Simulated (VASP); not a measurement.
# TiTe in VASP: settings compared

Aim: see how the results for TiTe move with the level of theory and the settings. Levels: PBE, r2SCAN+U. Tasks: single point.

Everything below comes from runs of VASP 6.6.1. Logs are shortened: lines on timing, memory, paths and dates and some standing lists are left out, and cuts for length are marked.

## (1) The cell of the first run

Symmetry: Fm-3m, No. 225, cubic system. The conventional cell has a = 6.018 Å, b = 6.018 Å, c = 6.018 Å, α = 90.00°, β = 90.00°, γ = 90.00°. Ti (site symmetry m-3m) has 6 Te at 3.01 Å within 4.0 Å. Within 4.0 Å of Te (site symmetry m-3m) lie 6 Ti at 3.01 Å.

## (2) Single point, PBE

Contents of INCAR:

```
ALGO = Normal
EDIFF = 1E-6
ENCUT = 500
GGA = PE
GGA_COMPAT = False
ISIF = 2
ISMEAR = -1
LASPH = True
LCHARG = False
LREAL = False
LWAVE = False
NBANDS = 16
NELM = 120
PREC = Accurate
SIGMA = 0.05
```

Contents of KPOINTS:

```
k-points
0
Gamma
  8 8 8
```

Contents of POSCAR:

```
TiTe
1.0
    0.0000000000      3.0088446377      3.0088446377
    3.0088446377      0.0000000000      3.0088446377
    3.0088446377      3.0088446377      0.0000000000
Ti Te
1 1
Direct
    0.5000000000      0.5000000000      0.5000000000
    0.0000000000      0.0000000000      0.0000000000
```

Potentials or basis: VASP PAW PBE potentials, release 64 (Ti_sv, Te).

Started as:

```sh
> cat potpaw_PBE.64/Ti_sv/POTCAR potpaw_PBE.64/Te/POTCAR > POTCAR
> mpirun -np 1 vasp_std > vasp.out
```

OUTCAR:

```text
EDIFF = 1E-6
   ENCUT = 500
   GGA = PE
   ISIF = 2
   ISMEAR = -1
   LASPH = True
   LREAL = False
   NELM = 120
   PREC = Accurate

 ion  position               nearest neighbor table
   1  0.500  0.500  0.500-   2 3.01   2 3.01   2 3.01   2 3.01   2 3.01   2 3.01
   2  0.000  0.000  0.000-   1 3.01   1 3.01   1 3.01   1 3.01   1 3.01   1 3.01

  LATTYP: Found a face centered cubic cell.
 ALAT       =     6.0176892754

  Lattice vectors:

 A1 = (   0.0000000000,   3.0088446377,   3.0088446377)
 A2 = (   3.0088446377,   0.0000000000,   3.0088446377)
 A3 = (   3.0088446377,   3.0088446377,   0.0000000000)

Analysis of symmetry for initial positions (statically):
=====================================================================
 Subroutine PRICEL returns:
 Original cell was already a primitive cell.

 Routine SETGRP: Setting up the symmetry group for a
 face centered cubic supercell.

 Subroutine GETGRP returns: Found 48 space group operations
 (whereof 48 operations were pure point group operations)
 out of a pool of 48 trial point group operations.

The static configuration has the point symmetry O_h .

Analysis of symmetry for dynamics (positions and initial velocities):
=====================================================================
 Subroutine PRICEL returns:
 Original cell was already a primitive cell.

 Routine SETGRP: Setting up the symmetry group for a
 face centered cubic supercell.

 Subroutine GETGRP returns: Found 48 space group operations
 (whereof 48 operations were pure point group operations)
 out of a pool of 48 trial point group operations.

The dynamic configuration has the point symmetry O_h .

 Subroutine INISYM returns: Found 48 space group operations
 (whereof 48 operations are pure point group operations),
 and found     1 'primitive' translations

----------------------------------------------------------------------------------------

                                     Primitive cell

  volume of cell :      54.4790

  direct lattice vectors                    reciprocal lattice vectors
     0.000000000  3.008844638  3.008844638    -0.166176742  0.166176742  0.166176742
     3.008844638  0.000000000  3.008844638     0.166176742 -0.166176742  0.166176742
     3.008844638  3.008844638  0.000000000     0.166176742  0.166176742 -0.166176742

  length of vectors
     4.255148894  4.255148894  4.255148894     0.287826561  0.287826561  0.287826561

  position of ions in fractional coordinates (direct lattice)
     0.500000000  0.500000000  0.500000000
     0.000000000  0.000000000  0.000000000

  ion indices of the primitive-cell ions
[... 69 lines left out ...]
   ISPIN  =      1    spin polarized calculation?
   LNONCOLLINEAR =      F non collinear calculations
   LSORBIT =      F    spin-orbit coupling
   LASPH  =      T    aspherical Exc in radial PAW
   ENCUT  =  500.0 eV  36.75 Ry    6.06 a.u.   7.76  7.76  7.76*2*pi/ulx,y,z
   NELM   =    120;   NELMIN=  2; NELMDL= -5     # of ELM steps
   EDIFF  = 0.1E-05   stopping-criterion for ELM
   LREAL  =      F    real-space projection
[... 7 lines left out ...]
   TEBEG  =    0.0;   TEEND  =   0.0 temperature during run
   PSTRESS=    0.0 pullay stress
   NELECT =      18.0000    total number of electrons
   NUPDOWN=      -1.0000    fix difference up-down
   EMIN   =  10.00;   EMAX   =-10.00  energy-range for DOS
   EFERMI =   0.00;   METHOD = LEGACY
   ISMEAR =    -1;   SIGMA  =   0.05  broadening in eV -4-tet -1-fermi 0-gaus
   EFERMI_NEDOS =   21; number of points for ismear=-14 and -15
   IALGO  =     38    algorithm
   IMIX   =      4    mixing-type and parameters
     AMIX     =   0.40;   BMIX     =  1.00
     AMIX_MAG =   1.60;   BMIX_MAG =  1.00
  volume/ion in A,a.u.               =      27.24       183.82
  Fermi-wavevector in a.u.,A,eV,Ry     =   1.131764  2.138724 17.427565  1.280890
  Thomas-Fermi vector in A             =   2.268464
   LORBIT       =      0    0 simple, 1 ext, 2 COOP (PROOUT), +10 PAW based schemes
   GGA     = PE    functional components
   LHFCALC =     F    Hartree Fock is set to
   AEXX    =    0.0000 exact exchange contribution
   IVDW    =     0    specifies the selected vdW correction
   LEPSILON=     F    determine dielectric tensor
   LRPA    =     F    only Hartree local field effects (RPA)
 non-spin polarized calculation
  energy-cutoff  :      500.00
  volume of cell :       54.48
 maximum number of plane-waves:      1411
   NGX = 15   NGY = 15   NGZ = 15

 number of electron      18.0000006 magnetization

 Free energy of the ion-electron system (eV)
  ---------------------------------------------------
  ext. energy  EPLUGINS =         0.00000000
  ---------------------------------------------------
  free energy    TOTEN  =       -11.31000393 eV

  energy without entropy =      -11.27192881  energy(sigma->0) =      -11.29096637

 E-fermi :   7.1323     XC(G=0):  -9.7333

 val. band max:        7.1160863633   @ k =  -0.2500   0.1250   0.0000
 cond. band min:       7.1420643967   @ k =   0.1250   0.1250   0.0000
 fundamental gap:      0.0259780335
 Fermi energy:         7.1322564274

 k-point     1 :       0.0000    0.0000    0.0000
  band No.  band energies     occupation
      1     -50.7956      2.00000
      2     -27.0648      2.00000
      3     -27.0648      2.00000
      4     -27.0648      2.00000
      5      -5.6401      2.00000
      6       5.6407      2.00000
[... 433 lines left out ...]
      3     -27.0689      2.00000
      4     -27.0668      2.00000
      5      -4.5486      2.00000
      6       1.7145      2.00000
[... 8 lines left out ...]
     15      11.4505      0.00000
     16      13.2975      0.00000

 [... further k-points ...]

------------------------ aborting loop because EDIFF is reached ----------------------------------------

  FORCE on cell =-STRESS in cart. coord.  units (eV):
  Direction    XX          YY          ZZ          XY          YZ          ZX
  --------------------------------------------------------------------------------------
  -------------------------------------------------------------------------------------
  Total       -3.2635254     -3.2635254     -3.2635254      0.0000000      0.0000000      0.0000000
  in kB      -95.9772486    -95.9772486    -95.9772486      0.0000000      0.0000000      0.0000000
  external PRESSURE =     -95.9772486 kB  Pullay stress =       0.0000000 kB

 VOLUME and BASIS-vectors are now :
 -----------------------------------------------------------------------------
  energy-cutoff  :      500.00
  volume of cell :       54.48
      direct lattice vectors                 reciprocal lattice vectors
     0.000000000  3.008844638  3.008844638    -0.166176742  0.166176742  0.166176742
     3.008844638  0.000000000  3.008844638     0.166176742 -0.166176742  0.166176742
     3.008844638  3.008844638  0.000000000     0.166176742  0.166176742 -0.166176742

 POSITION                                       TOTAL-FORCE (eV/Angst)
 -----------------------------------------------------------------------------------
      3.00884      3.00884      3.00884         0.000000      0.000000      0.000000
      0.00000      0.00000      0.00000        -0.000000     -0.000000     -0.000000
 -----------------------------------------------------------------------------------
    total drift:                                0.000000     -0.000000      0.000000

  FREE ENERGIE OF THE ION-ELECTRON SYSTEM (eV)
  ---------------------------------------------------
  free  energy   TOTEN  =       -11.3100039332 eV

  energy  without entropy=      -11.2719288141  energy(sigma->0) =      -11.29096637
```

OSZICAR:

```text
N       E                     dE             d eps       ncg     rms          rms(c)
DAV:   1     0.135527119716E+03    0.13553E+03   -0.87530E+03   928   0.107E+03
DAV:   2     0.124369824698E+00   -0.13540E+03   -0.13173E+03   992   0.302E+02
DAV:   3    -0.122608325495E+02   -0.12385E+02   -0.12216E+02  1704   0.772E+01
DAV:   4    -0.128086912331E+02   -0.54786E+00   -0.54664E+00  1088   0.142E+01
DAV:   5    -0.128295870089E+02   -0.20896E-01   -0.20888E-01  1464   0.244E+00    0.814E+00
DAV:   6    -0.115846991396E+02    0.12449E+01   -0.13483E+01  1128   0.266E+01    0.405E+00
DAV:   7    -0.113236166816E+02    0.26108E+00   -0.15229E+00  1008   0.121E+01    0.175E+00
DAV:   8    -0.113110794792E+02    0.12537E-01   -0.97079E-02  1168   0.212E+00    0.345E-01
DAV:   9    -0.113099040673E+02    0.11754E-02   -0.79511E-03  1200   0.943E-01    0.192E-01
DAV:  10    -0.113099806897E+02   -0.76622E-04   -0.11180E-03  1128   0.262E-01    0.980E-02
DAV:  11    -0.113100046666E+02   -0.23977E-04   -0.18661E-04  1120   0.127E-01    0.235E-02
DAV:  12    -0.113100048213E+02   -0.15472E-06   -0.22612E-05  1224   0.507E-02    0.103E-02
DAV:  13    -0.113100039332E+02    0.88806E-06   -0.13882E-06   832   0.107E-02
   1 F= -.11310004E+02 E0= -.11290966E+02  d E =-.380751E-01
```

Run time: 30 s. Hardware: 1 thread of Intel Xeon 8481C, shared host; peak memory 0.18 GiB.

Results:

```yaml
Free_energy: -11.3100 eV
Pressure: -9.6 GPa
Band_gap_on_the_k_mesh: zero (bands 9 and 10 overlap by 0.79 eV)
```

Caveat: the cell stands under tension; spin-orbit coupling is left out, which moves the levels of the heavy elements.

## (3) Single point, r2SCAN+U

This run uses another cell than the first one, of 28.37 Å³/atom.

Contents of POSCAR:

```
TiTe
1.0
    0.0000000000      3.0500668100      3.0500668100
    3.0500668100      0.0000000000      3.0500668100
    3.0500668100      3.0500668100      0.0000000000
Ti Te
1 1
Direct
    0.5000000000      0.5000000000      0.5000000000
    0.0000000000      0.0000000000      0.0000000000
```

Contents of INCAR.step1:

```
PREC = Accurate
ENCUT = 550
ISMEAR = -1
SIGMA = 0.05
LREAL = F
LASPH = T
NELM = 200
LMAXMIX = 4
LDAU = T
LDAUTYPE = 2
LDAUL = 2 -1
LDAUU = 2 0
LDAUJ = 0 0
NBANDS = 16
GGA = PE
ALGO = Normal
EDIFF = 1E-5
LWAVE = T
LCHARG = F
GGA_COMPAT = F
```

Contents of INCAR.step2:

```
PREC = Accurate
ENCUT = 550
EDIFF = 1E-6
ISMEAR = -1
SIGMA = 0.05
LREAL = F
LASPH = T
NELM = 200
ALGO = Normal
ISIF = 2
LWAVE = F
LCHARG = F
LMAXMIX = 4
LDAU = T
LDAUTYPE = 2
LDAUL = 2 -1
LDAUU = 2 0
LDAUJ = 0 0
LDAUPRINT = 1
METAGGA = R2SCAN
LMIXTAU = T
NBANDS = 16
ISTART = 1
GGA_COMPAT = F
```

Contents of KPOINTS:

```
Automatic mesh
0
Gamma
  8 8 8
```

Potentials or basis: VASP PAW PBE potentials, release 64 (Ti_sv, Te).

Started as:

```sh
> cat potpaw_PBE.64/Ti_sv/POTCAR potpaw_PBE.64/Te/POTCAR > POTCAR
> cp INCAR.step1 INCAR
> mpirun -np 1 vasp_std > vasp.out
> cp INCAR.step2 INCAR
> mpirun -np 1 vasp_std > vasp.out
```

Wall time 1.8 min (1 thread of Intel Xeon 8481C, shared host); peak memory 0.23 GiB.

It converged, with:

| Item | Value |
| --- | --- |
| Free energy | -37.1949 eV |
| Pressure | -10.4 GPa |
| Band gap on the k mesh | zero (bands 9 and 10 overlap by 0.79 eV) |

Levels at points of the mesh, in eV from the Fermi level:
```csv
k point,band 5,band 6,band 7,band 8,band 9,band 10,band 11,band 12,band 13,band 14
"(0.00, 0.00, 0.00)",-13.29,-1.88,-1.88,-1.88,-0.55,-0.55,-0.55,-0.08,-0.08,1.82
"(0.50, 0.00, 0.00)",-12.31,-6.18,-3.47,-3.47,0.24,0.24,0.36,2.22,2.63,2.63
"(0.50, 0.50, 0.00)",-12.19,-5.43,-3.39,-3.39,-1.39,0.31,0.44,0.44,0.58,1.39
```

Eigenvalues of the final occupation matrices:
| site | spin | trace | eigenvalues |
| --- | --- | --- | --- |
| site 1 d | 1 | 0.91 | 0.11 0.11 0.23 0.23 0.23 |
| site 1 d | 2 | 0.91 | 0.11 0.11 0.23 0.23 0.23 |

Caveat: the cell stands under tension; the PAW data sets were made with another functional, which shifts forces and pressure a little; spin-orbit coupling is left out, which moves the levels of the heavy elements; U without spin polarisation on a metal has little footing; the U is typed as a test and isn't derived for this compound.

## (4) Single point, PBE (atoms moved at random)

Contents of INCAR:

```
SYSTEM = TiTe
PREC = Accurate
ENCUT = 500
EDIFF = 1E-6
ISMEAR = -1
SIGMA = 0.05
LREAL = .False.
LASPH = .True.
NELM = 120
ALGO = Normal
ISIF = 2
LWAVE = .False.
LCHARG = .False.
GGA = PE
NBANDS = 16
GGA_COMPAT = .False.
```

Contents of KPOINTS:

```
Automatic mesh
0
Gamma
  8 8 8
  0 0 0
```

Contents of POSCAR:

```
TiTe
1.0
    0.0000000000      3.0500668100      3.0500668100
    3.0500668100      0.0000000000      3.0500668100
    3.0500668100      3.0500668100      0.0000000000
Ti Te
1 1
Direct
    0.5039750000      0.4928470000      0.4999650000
    0.0039930000      0.0060880000      0.0002550000
```

Started as:

```sh
> cat potpaw_PBE.64/Ti_sv/POTCAR potpaw_PBE.64/Te/POTCAR > POTCAR
> mpirun -np 1 vasp_std > vasp.out
```

It took 2.4 min on 1 thread of Intel Xeon 8481C, shared host; peak memory 0.36 GiB.

Results (log left out):

```yaml
Free_energy: -11.1670 eV
Pressure: -10.6 GPa
Largest_force: 0.009 eV/Å
Band_gap_on_the_k_mesh: zero (bands 9 and 10 overlap by 0.72 eV)
```

Forces in eV/Å, atoms in the order of the input:
```
Ti  -0.007  0.000 -0.007
Te   0.007  0.000  0.007
```

Stress tensor (GPa, compression positive):
```
-10.54   0.00   0.01
  0.00 -10.64   0.00
  0.01   0.00 -10.55
```

Levels at points of the mesh, in eV from the Fermi level:
| k point | band 7 | band 8 | band 9 | band 10 | band 11 | band 12 |
| --- | --- | --- | --- | --- | --- | --- |
| (0.00, 0.00, 0.00) | -1.52 | -1.51 | -0.47 | -0.45 | -0.45 | -0.32 |
| (0.50, 0.00, 0.00) | -3.17 | -3.16 | 0.26 | 0.26 | 0.41 | 2.01 |
| (0.00, 0.50, 0.00) | -3.17 | -3.17 | 0.26 | 0.26 | 0.41 | 2.05 |
| (0.00, 0.00, 0.50) | -3.17 | -3.16 | 0.26 | 0.26 | 0.41 | 2.01 |
| (0.50, 0.50, 0.50) | -3.17 | -3.17 | 0.26 | 0.26 | 0.41 | 2.05 |
| (0.50, 0.50, 0.00) | -2.95 | -2.94 | -1.29 | 0.02 | 0.49 | 0.50 |
| (0.00, 0.50, 0.50) | -2.95 | -2.94 | -1.29 | 0.02 | 0.49 | 0.50 |
| (0.50, 0.00, 0.50) | -2.95 | -2.95 | -1.29 | 0.02 | 0.50 | 0.50 |

Caveat: the cell differs from its parent crystal (atoms moved at random); the cell stands under tension; spin-orbit coupling is left out, which moves the levels of the heavy elements.

## (5) Overview

```tsv
level	U	cell	cutoff (eV)	gap on the mesh (eV)	pressure (GPa)
PBE	-	a = 4.255 Å, angles 60.0°, 2 atoms, atomic positions A	500	none	-9.6
r2SCAN+U	Ti d U = 2.0 eV	a = 4.313 Å, angles 60.0°, 2 atoms, atomic positions A	550	none	-10.4
PBE	-	a = 4.313 Å, angles 60.0°, 2 atoms, atomic positions B	500	none	-10.6
```

Alike in all rows: task single point; potentials or basis VASP PAW PBE potentials, release 64 (Ti_sv, Te); no spin polarisation; k mesh 8 × 8 × 8; smearing fermi-dirac 0.05 eV.

Caveats: the cell stands under tension; spin-orbit coupling is left out, which moves the levels of the heavy elements; the PAW data sets were made with another functional, which shifts forces and pressure a little (at least some runs); U without spin polarisation on a metal has little footing (at least some runs); the U is typed as a test and isn't derived for this compound (at least some runs).

Total energies depend on the potentials used, so only differences within one code and one set of settings carry meaning.

The gap in the log of VASP goes by the Fermi energy; the results here count the filled bands.